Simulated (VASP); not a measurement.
A run of VASP 6.6.1 is set up as follows.

Contents of POSCAR:

```
TaN
1.0
    2.9361543272      0.0000000000      0.0000000000
   -1.4680771636      2.5427842368      0.0000000000
    0.0000000000      0.0000000000      5.7692371053
Ta N
2 2
Direct
    0.3333333333      0.6666666667      0.2500000000
    0.3333333333      0.6666666667      0.7500000000
    0.0000000000      0.0000000000      0.0000000000
    0.0000000000      0.0000000000      0.5000000000
```

File INCAR.step1:

```
PREC     = Accurate       # precision mode
ENCUT    = 770            # plane-wave cutoff, eV
ISMEAR   = 0              # smearing method
SIGMA    = 0.15           # smearing width, eV
LREAL    = F              # projectors in reciprocal space
LASPH    = T              # aspherical terms in the spheres
NELM     = 120            # most SCF steps
NBANDS   = 26             # bands
GGA      = PE             # functional
ALGO     = Normal         # electronic algorithm
EDIFF    = 1E-5           # SCF threshold, eV
LWAVE    = T              # write WAVECAR
LCHARG   = F              # write CHGCAR
GGA_COMPAT= F
```

The input INCAR.step2:

```
PREC     = Accurate       # precision mode
ENCUT    = 770            # plane-wave cutoff, eV
EDIFF    = 1E-6           # SCF threshold, eV
ISMEAR   = 0              # smearing method
SIGMA    = 0.15           # smearing width, eV
LREAL    = F              # projectors in reciprocal space
LASPH    = T              # aspherical terms in the spheres
NELM     = 120            # most SCF steps
ALGO     = Normal         # electronic algorithm
ISIF     = 2              # what is computed and relaxed
LWAVE    = F              # write WAVECAR
LCHARG   = F              # write CHGCAR
METAGGA  = R2SCAN         # meta-GGA
LMIXTAU  = T            
NBANDS   = 26             # bands
ISTART   = 1            
GGA_COMPAT= F
```

The input KPOINTS:

```
Automatic mesh
0
Gamma
  12 12 6
```

Potentials or basis: VASP PAW PBE potentials, release 64 (Ta_sv_GW, N).

The run is started by

```sh
$ cat potpaw_PBE.64/Ta_sv_GW/POTCAR potpaw_PBE.64/N/POTCAR > POTCAR
$ cp INCAR.step1 INCAR
$ mpirun -np 1 vasp_std > vasp.out
$ cp INCAR.step2 INCAR
$ mpirun -np 1 vasp_std > vasp.out
```

Q: Estimate the pressure.

A: 0.0 GPa.

Q: What does it give for the band gap on the k mesh?

A: Zero (bands 18 and 19 overlap by 0.37 eV).

Stress tensor (GPa, compression positive):
```
-0.09  0.00  0.00
 0.00 -0.09  0.00
 0.00  0.00  0.08
```

Caveat: the PAW data sets were made with another functional, which shifts forces and pressure a little; spin-orbit coupling is left out, which moves the levels of the heavy elements.

Time and hardware: the r2SCAN single point behind this (4 atoms in its input) took 4.6 min (wall time) on one MPI rank of Intel Xeon 6975P-C (Granite Rapids). The host was shared with other jobs.
